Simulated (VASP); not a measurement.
# AlAs (F-43m) in VASP: notebook

The runs below take AlAs through single point, with PBEsol.

Everything below comes from runs of VASP 6.6.1. Logs are shortened: lines on timing, memory, paths and dates and some standing lists are left out, and cuts for length are marked.

## 1. The cell of the first run

The structure is cubic, space group F-43m (No. 216). The conventional cell has a = 5.623 Å, b = 5.623 Å, c = 5.623 Å, α = 90.00°, β = 90.00°, γ = 90.00°. Within 3.2 Å of As (site symmetry -43m) lie 4 Al at 2.43 Å. Al (site symmetry -43m) has 4 As at 2.43 Å within 3.2 Å.

## 2. Single point, PBEsol (volume scaled by 0.98)

File INCAR:

```
  ALGO = Normal
  EDIFF = 1E-6
  ENCUT = 500
  GGA = PS
  GGA_COMPAT = False
  ISIF = 2
  ISMEAR = -1
  LASPH = True
  LCHARG = False
  LREAL = False
  LWAVE = False
  NBANDS = 11
  NELM = 120
  PREC = Accurate
  SIGMA = 0.05
```

File KPOINTS:

```
k-points
0
Gamma
  8 8 8
```

File POSCAR:

```
AlAs
1.0
    0.0000000000      2.8114034545      2.8114034545
    2.8114034545      0.0000000000      2.8114034545
    2.8114034545      2.8114034545      0.0000000000
As Al
1 1
Direct
    0.7500000000      0.7500000000      0.7500000000
    0.0000000000      0.0000000000      0.0000000000
```

Potentials or basis: VASP PAW PBE potentials, release 64 (As, Al).

Command:

```console
cat potpaw_PBE.64/As/POTCAR potpaw_PBE.64/Al/POTCAR > POTCAR
mpirun -np 1 vasp_std > vasp.out
```

OUTCAR:

```text
EDIFF = 1E-6
   ENCUT = 500
   GGA = PS
   ISIF = 2
   ISMEAR = -1
   LASPH = True
   LREAL = False
   NELM = 120
   PREC = Accurate

 ion  position               nearest neighbor table
   1  0.750  0.750  0.750-   2 2.43   2 2.43   2 2.43   2 2.43
   2  0.000  0.000  0.000-   1 2.43   1 2.43   1 2.43   1 2.43

  LATTYP: Found a face centered cubic cell.
 ALAT       =     5.6228069090

  Lattice vectors:

 A1 = (   0.0000000000,   2.8114034545,   2.8114034545)
 A2 = (   2.8114034545,   0.0000000000,   2.8114034545)
 A3 = (   2.8114034545,   2.8114034545,   0.0000000000)

Analysis of symmetry for initial positions (statically):
=====================================================================
 Subroutine PRICEL returns:
 Original cell was already a primitive cell.

 Routine SETGRP: Setting up the symmetry group for a
 face centered cubic supercell.

 Subroutine GETGRP returns: Found 24 space group operations
 (whereof 24 operations were pure point group operations)
 out of a pool of 48 trial point group operations.

The static configuration has the point symmetry T_d .

Analysis of symmetry for dynamics (positions and initial velocities):
=====================================================================
 Subroutine PRICEL returns:
 Original cell was already a primitive cell.

 Routine SETGRP: Setting up the symmetry group for a
 face centered cubic supercell.

 Subroutine GETGRP returns: Found 24 space group operations
 (whereof 24 operations were pure point group operations)
 out of a pool of 48 trial point group operations.

The dynamic configuration has the point symmetry T_d .

 Subroutine INISYM returns: Found 24 space group operations
 (whereof 24 operations are pure point group operations),
 and found     1 'primitive' translations

----------------------------------------------------------------------------------------

                                     Primitive cell

  volume of cell :      44.4426

  direct lattice vectors                    reciprocal lattice vectors
     0.000000000  2.811403455  2.811403455    -0.177847117  0.177847117  0.177847117
     2.811403455  0.000000000  2.811403455     0.177847117 -0.177847117  0.177847117
     2.811403455  2.811403455  0.000000000     0.177847117  0.177847117 -0.177847117

  length of vectors
     3.975924895  3.975924895  3.975924895     0.308040243  0.308040243  0.308040243

  position of ions in fractional coordinates (direct lattice)
     0.750000000  0.750000000  0.750000000
     0.000000000  0.000000000  0.000000000

  ion indices of the primitive-cell ions
   primitive index   ion index
                 1           1
                 2           2

----------------------------------------------------------------------------------------

 KPOINTS: k-points

Automatic generation of k-mesh.
 Grid dimensions read from file:
 generate k-points for:    8    8    8

 Generating k-lattice:

  Cartesian coordinates                     Fractional coordinates (reciprocal lattice)
    -0.022230890  0.022230890  0.022230890     0.125000000  0.000000000  0.000000000
     0.022230890 -0.022230890  0.022230890     0.000000000  0.125000000  0.000000000
     0.022230890  0.022230890 -0.022230890     0.000000000  0.000000000  0.125000000

  Length of vectors
     0.038505030  0.038505030  0.038505030

  Shift w.r.t. Gamma in fractional coordinates (k-lattice)
     0.000000000  0.000000000  0.000000000

 Subroutine IBZKPT returns following result:
 ===========================================

 Found     29 irreducible k-points:

 Following reciprocal coordinates:
            Coordinates               Weight
  0.000000  0.000000  0.000000      1.000000
  0.125000  0.000000  0.000000      8.000000
  0.250000  0.000000  0.000000      8.000000
  0.375000  0.000000  0.000000      8.000000
  0.500000  0.000000  0.000000      4.000000
  0.125000  0.125000  0.000000      6.000000
[... 16 lines left out ...]
  0.500000  0.250000  0.125000     48.000000
 -0.375000  0.250000  0.125000     24.000000
 [... further k-points ...]
   k-points           NKPTS =     29   k-points in BZ     NKDIM =     29   number of bands    NBANDS=     11
   number of dos      NEDOS =    301   number of ions     NIONS =      2
   total plane-waves  NPLWV =  27000
   dimension x,y,z NGX =    30 NGY =   30 NGZ =   30
   dimension x,y,z NGXF=    60 NGYF=   60 NGZF=   60
   ions per type =               1   1
   NGX,Y,Z   is equivalent  to a cutoff of  12.54, 12.54, 12.54 a.u.
   NGXF,Y,Z  is equivalent  to a cutoff of  25.09, 25.09, 25.09 a.u.
 SYSTEM =  unknown system
   PREC   = accura    normal or accurate (medium, high low for compatibility)
   ISTART =      0    job   : 0-new  1-cont  2-samecut
   ICHARG =      2    charge: 1-file 2-atom 10-const
   ISPIN  =      1    spin polarized calculation?
   LNONCOLLINEAR =      F non collinear calculations
   LSORBIT =      F    spin-orbit coupling
   LASPH  =      T    aspherical Exc in radial PAW
   ENCUT  =  500.0 eV  36.75 Ry    6.06 a.u.   7.25  7.25  7.25*2*pi/ulx,y,z
   NELM   =    120;   NELMIN=  2; NELMDL= -5     # of ELM steps
   EDIFF  = 0.1E-05   stopping-criterion for ELM
   LREAL  =      F    real-space projection
   EDIFFG = 0.1E-04   stopping-criterion for IOM
   NSW    =      0    number of steps for IOM
   IBRION =     -1    ionic relax: 0-MD 1-quasi-New 2-CG
   NFREE  =      0    steps in history (QN), initial steepest desc. (CG)
   ISIF   =      2    stress and relaxation
   ISYM   =      2    0-nonsym 1-usesym 2-fastsym
   POTIM  = 0.5000    time-step for ionic-motion
   TEBEG  =    0.0;   TEEND  =   0.0 temperature during run
   PSTRESS=    0.0 pullay stress
   NELECT =       8.0000    total number of electrons
   NUPDOWN=      -1.0000    fix difference up-down
   EMIN   =  10.00;   EMAX   =-10.00  energy-range for DOS
   EFERMI =   0.00;   METHOD = LEGACY
   ISMEAR =    -1;   SIGMA  =   0.05  broadening in eV -4-tet -1-fermi 0-gaus
   EFERMI_NEDOS =   21; number of points for ismear=-14 and -15
   IALGO  =     38    algorithm
   IMIX   =      4    mixing-type and parameters
     AMIX     =   0.40;   BMIX     =  1.00
     AMIX_MAG =   1.60;   BMIX_MAG =  1.00
  volume/ion in A,a.u.               =      22.22       149.96
  Fermi-wavevector in a.u.,A,eV,Ry     =   0.924354  1.746776 11.625230  0.854430
  Thomas-Fermi vector in A             =   2.050091
   LORBIT       =      0    0 simple, 1 ext, 2 COOP (PROOUT), +10 PAW based schemes
   GGA     = PS    functional components
   LHFCALC =     F    Hartree Fock is set to
   AEXX    =    0.0000 exact exchange contribution
   IVDW    =     0    specifies the selected vdW correction
   LEPSILON=     F    determine dielectric tensor
   LRPA    =     F    only Hartree local field effects (RPA)
 non-spin polarized calculation
  energy-cutoff  :      500.00
  volume of cell :       44.44
 maximum number of plane-waves:      1158
 NGX is ok and might be reduce to    30
   NGX = 15   NGY = 15   NGZ = 15

 number of electron       8.0000001 magnetization

 Free energy of the ion-electron system (eV)
  ---------------------------------------------------
  ext. energy  EPLUGINS =         0.00000000
  ---------------------------------------------------
  free energy    TOTEN  =       -10.05442251 eV

  energy without entropy =      -10.05442246  energy(sigma->0) =      -10.05442248

 E-fermi :   4.6243     XC(G=0):  -9.2735

 val. band max:        3.9752960189   @ k =   0.0000   0.0000   0.0000
 cond. band min:       5.2584284501   @ k =   0.5000   0.5000   0.0000
 fundamental gap:      1.2831324312
 Fermi energy:         4.6243083840

 k-point     1 :       0.0000    0.0000    0.0000
  band No.  band energies     occupation
      1      -8.0268      2.00000
      2       3.9753      2.00000
      3       3.9753      2.00000
      4       3.9753      2.00000
      5       6.1142      0.00000
      6       8.2727      0.00000
      7       8.2727      0.00000
      8       8.2727      0.00000
      9      12.7986      0.00000
     10      13.0058      0.00000
     11      13.0058      0.00000

 k-point     2 :       0.1250    0.0000    0.0000
  band No.  band energies     occupation
      1      -7.8693      2.00000
      2       2.5292      2.00000
      3       3.8103      2.00000
      4       3.8103      2.00000
      5       6.8385      0.00000
      6       8.5606      0.00000
      7       8.5606      0.00000
      8       8.6964      0.00000
      9      12.3647      0.00000
     10      12.3647      0.00000
     11      13.5241      0.00000

 k-point     3 :       0.2500    0.0000    0.0000
  band No.  band energies     occupation
      1      -7.4309      2.00000
      2       0.5283      2.00000
      3       3.4862      2.00000
      4       3.4862      2.00000
      5       6.6192      0.00000
      6       8.8925      0.00000
      7       8.8925      0.00000
      8      10.4764      0.00000
      9      12.2604      0.00000
     10      12.2604      0.00000
     11      13.2701      0.00000

 k-point     4 :       0.3750    0.0000    0.0000
  band No.  band energies     occupation
      1      -6.8598      2.00000
      2      -1.0621      2.00000
      3       3.2285      2.00000
      4       3.2285      2.00000
      5       6.2640      0.00000
      6       8.7481      0.00000
      7       8.7481      0.00000
      8      11.6061      0.00000
      9      13.5998      0.00000
     10      13.5998      0.00000
     11      13.7357      0.00000

 k-point     5 :       0.5000    0.0000    0.0000
  band No.  band energies     occupation
      1      -6.5516      2.00000
      2      -1.7195      2.00000
      3       3.1351      2.00000
      4       3.1351      2.00000
      5       6.1321      0.00000
      6       8.6206      0.00000
      7       8.6206      0.00000
      8      11.5898      0.00000
      9      15.2072      0.00000
     10      15.5725      0.00000
     11      15.5725      0.00000
[... 211 lines left out ...]
 k-point    21 :       0.5000    0.5000    0.0000
  band No.  band energies     occupation
      1      -5.9810      2.00000
      2      -1.5400      2.00000
      3       1.7432      2.00000
      4       1.7432      2.00000
      5       5.2584      0.00001
      6       6.1925      0.00000
      7      14.4129      0.00000
      8      14.4129      0.00000
      9      15.8682      0.00000
     10      16.6403      0.00000
     11      16.6403      0.00000

 k-point    22 :       0.3750    0.2500    0.1250
  band No.  band energies     occupation
      1      -7.0635      2.00000
      2       0.1618      2.00000
      3       1.9574      2.00000
      4       2.9736      2.00000
      5       7.5270      0.00000
      6       8.3078      0.00000
      7       9.2171      0.00000
      8      10.5470      0.00000
      9      12.1780      0.00000
     10      14.4510      0.00000
     11      16.0737      0.00000

 k-point    23 :       0.5000    0.2500    0.1250
  band No.  band energies     occupation
      1      -6.5482      2.00000
      2      -0.8837      2.00000
      3       1.3588      2.00000
      4       2.5763      2.00000
      5       7.6275      0.00000
      6       8.4164      0.00000
      7       9.7607      0.00000
      8      10.8642      0.00000
      9      13.3603      0.00000
     10      14.5648      0.00000
     11      16.1506      0.00000

 k-point    24 :      -0.3750    0.2500    0.1250
  band No.  band energies     occupation
      1      -6.2794      2.00000
      2      -1.3843      2.00000
      3       1.2076      2.00000
      4       2.3855      2.00000
      5       7.6297      0.00000
      6       8.1648      0.00000
      7      10.6994      0.00000
      8      11.6311      0.00000
      9      12.3578      0.00000
     10      14.9782      0.00000
     11      16.3041      0.00000

 [... further k-points ...]
[... 5 lines left out ...]
  --------------------------------------------------------------------------------------
  -------------------------------------------------------------------------------------
  Total        0.6700459      0.6700459      0.6700459      0.0000000      0.0000000      0.0000000
  in kB       24.1554765     24.1554765     24.1554765      0.0000000      0.0000000      0.0000000
  external PRESSURE =      24.1554765 kB  Pullay stress =       0.0000000 kB

 VOLUME and BASIS-vectors are now :
 -----------------------------------------------------------------------------
  energy-cutoff  :      500.00
  volume of cell :       44.44
      direct lattice vectors                 reciprocal lattice vectors
     0.000000000  2.811403455  2.811403455    -0.177847117  0.177847117  0.177847117
     2.811403455  0.000000000  2.811403455     0.177847117 -0.177847117  0.177847117
     2.811403455  2.811403455  0.000000000     0.177847117  0.177847117 -0.177847117

 POSITION                                       TOTAL-FORCE (eV/Angst)
 -----------------------------------------------------------------------------------
      4.21711      4.21711      4.21711        -0.000000     -0.000000     -0.000000
      0.00000      0.00000      0.00000         0.000000      0.000000      0.000000
 -----------------------------------------------------------------------------------
    total drift:                               -0.000000     -0.000000     -0.000000

  FREE ENERGIE OF THE ION-ELECTRON SYSTEM (eV)
  ---------------------------------------------------
  free  energy   TOTEN  =       -10.0544225082 eV

  energy  without entropy=      -10.0544224562  energy(sigma->0) =      -10.05442248
```

Wall time 17 s (1 thread of Intel Xeon 6975P-C, shared host); peak memory 0.17 GiB.

Results:

* Free energy: -10.0544 eV
* Pressure: 2.4 GPa
* Band gap on the k mesh: 1.28 eV, indirect (least direct gap 2.14 eV)

Levels at points of the mesh, in eV from the valence-band top:
```
           k point  band 1  band 2  band 3  band 4  band 5  band 6  band 7  band 8  band 9
(0.00, 0.00, 0.00)  -12.00    0.00    0.00    0.00    2.14    4.30    4.30    4.30    8.82
(0.50, 0.00, 0.00)  -10.53   -5.69   -0.84   -0.84    2.16    4.65    4.65    7.61   11.23
(0.50, 0.50, 0.00)   -9.96   -5.52   -2.23   -2.23    1.28    2.22   10.44   10.44   11.89
```

Caveat: the PAW data sets were made with another functional, which shifts forces and pressure a little. A k mesh can miss the band edges.

## 3. Single point, PBEsol (volume scaled by 1.02)

File INCAR:

```
PREC = Accurate
ENCUT = 500
EDIFF = 1E-6
ISMEAR = -1
SIGMA = 0.05
LREAL = F
LASPH = T
NELM = 120
ALGO = Normal
ISIF = 2
LWAVE = F
LCHARG = T
GGA = PS
LELF = T
LVHAR = T
NBANDS = 11
GGA_COMPAT = F
```

File KPOINTS:

```
regular mesh
0
Gamma
  8 8 8
```

File POSCAR:

```
AlAs
1.0
    0.0000000000      2.8491449171      2.8491449171
    2.8491449171      0.0000000000      2.8491449171
    2.8491449171      2.8491449171      0.0000000000
As Al
1 1
Direct
    0.7500000000      0.7500000000      0.7500000000
    0.0000000000      0.0000000000      0.0000000000
```

Potentials or basis: VASP PAW PBE potentials, release 64 (As, Al).

Command:

```console
cat potpaw_PBE.64/As/POTCAR potpaw_PBE.64/Al/POTCAR > POTCAR
mpirun -np 1 vasp_std > vasp.out
```

Wall time 15 s (1 thread of Intel Xeon 6975P-C, shared host); peak memory 0.17 GiB.

It converged, with:

```
Free energy            : -10.0641 eV
Pressure               : -0.6 GPa
Band gap on the k mesh : 1.35 eV, indirect (least direct gap 1.83 eV)
```

Levels at points of the mesh, in eV from the valence-band top:
```
           k point  band 1  band 2  band 3  band 4  band 5  band 6  band 7  band 8
(0.00, 0.00, 0.00)  -11.78    0.00    0.00    0.00    1.83    4.23    4.23    4.23
(0.50, 0.00, 0.00)  -10.40   -5.52   -0.81   -0.81    2.01    4.62    4.62    7.54
(0.50, 0.50, 0.00)   -9.86   -5.37   -2.14   -2.14    1.35    2.22   10.13   10.13
```

Caveat: the PAW data sets were made with another functional, which shifts forces and pressure a little. A k mesh can miss the band edges.

## 4. Single point, PBEsol (volume scaled by 1.06)

File INCAR:

```
  PREC = Accurate
  ENCUT = 500
  EDIFF = 1E-6
  ISMEAR = -1
  SIGMA = 0.05
  LREAL = False
  LASPH = True
  NELM = 120
  ALGO = Normal
  ISIF = 2
  LWAVE = False
  LCHARG = False
  GGA = PS
  NBANDS = 11
  GGA_COMPAT = False
```

File KPOINTS:

```
Automatic mesh
0
Gamma
  8 8 8
```

File POSCAR:

```
AlAs
1.0
    0.0000000000      2.8859121326      2.8859121326
    2.8859121326      0.0000000000      2.8859121326
    2.8859121326      2.8859121326      0.0000000000
As Al
1 1
Direct
    0.7500000000      0.7500000000      0.7500000000
    0.0000000000      0.0000000000      0.0000000000
```

Command:

```console
cat potpaw_PBE.64/As/POTCAR potpaw_PBE.64/Al/POTCAR > POTCAR
mpirun -np 1 vasp_std > vasp.out
```

Wall time 17 s (1 thread of Intel Xeon 6975P-C, shared host); peak memory 0.17 GiB.

The run converged. Its results:

```yaml
Free_energy: -10.0427 eV
Pressure: -3.1 GPa
Band_gap_on_the_k_mesh: 1.41 eV, indirect (least direct gap 1.53 eV)
```

Levels at points of the mesh, in eV from the valence-band top:
| k point | band 2 | band 3 | band 4 | band 5 | band 6 | band 7 |
| --- | --- | --- | --- | --- | --- | --- |
| (0.00, 0.00, 0.00) | 0.00 | 0.00 | 0.00 | 1.53 | 4.16 | 4.16 |
| (0.50, 0.00, 0.00) | -5.35 | -0.79 | -0.79 | 1.87 | 4.59 | 4.59 |
| (0.50, 0.50, 0.00) | -5.25 | -2.06 | -2.06 | 1.41 | 2.21 | 9.84 |

Caveat: the PAW data sets were made with another functional, which shifts forces and pressure a little.

## 5. Overview

```tsv
cell	gap on the mesh (eV)	pressure (GPa)
a = 3.976 Å, angles 60.0°, 2 atoms	1.28	2.4
a = 4.029 Å, angles 60.0°, 2 atoms	1.35	-0.6
a = 4.081 Å, angles 60.0°, 2 atoms	1.41	-3.1
```

Alike in all rows: task single point; level PBEsol; potentials or basis VASP PAW PBE potentials, release 64 (As, Al); no spin polarisation; k mesh 8 × 8 × 8; cutoff (eV) 500; smearing fermi-dirac 0.05 eV.

Caveats: the PAW data sets were made with another functional, which shifts forces and pressure a little.

Absolute energies hang on the potentials; compare differences alone.
